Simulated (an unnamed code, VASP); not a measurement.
# One calculation of AlN, two programs

```
Al N
1.0
     3.14492    0.00000    0.00000
    -1.57246    2.72358    0.00000
     0.00000    0.00000    4.95351
Al N
2 2
Direct
  0.33333 0.66667 0.99852
  0.66667 0.33333 0.49852
  0.33333 0.66667 0.38348
  0.66667 0.33333 0.88348
```

Change from the starting cell: strained cell.

Alike in both runs: functional PBEsol; k mesh 9 × 9 × 4; occupations gaussian, width 0.02 eV; no spin polarisation.

The unnamed code relaxed the structure, and its values are those at the end. VASP's run is a single point on that final structure, the one shown.

```csv
,VASP,unnamed code
version,VASP 6.6.1,unnamed code
potentials or method,"VASP PAW PBE potentials, release 64 (Al, N)","scalar-relativistic, plane waves, PAW"
plane-wave cutoff (eV),600,600
valence electrons in the cell,16,16
```

|  | VASP | unnamed code | unnamed code less VASP |
| --- | --- | --- | --- |
| gap on the k mesh at the Fermi level (eV) | 3.91 | 3.89 | -0.013 |
| least direct gap on the mesh (eV) | 3.91 | 3.89 | -0.013 |
| pressure (GPa) | -3.1 | -2.9 | +0.21 |

VASP's potentials were made for PBE, not for PBEsol. The unnamed code's warnings: stress scf threshold loose.

How long it took:

- unnamed code: 5 s of wall time on 4 threads of an Intel Xeon Platinum 8259CL (Skylake/Cascade Lake), started by `dft run input.yaml --threads 4 --pin off --max-ram 10240MiB --backend cpu --events-out ev --progress --plain --runs-dir out`.

Each run was timed once on a shared host, so it is rough. The unnamed code's time covers its whole relaxation, of 5 steps. The unnamed code was a development build. These times show the scale of the cost.
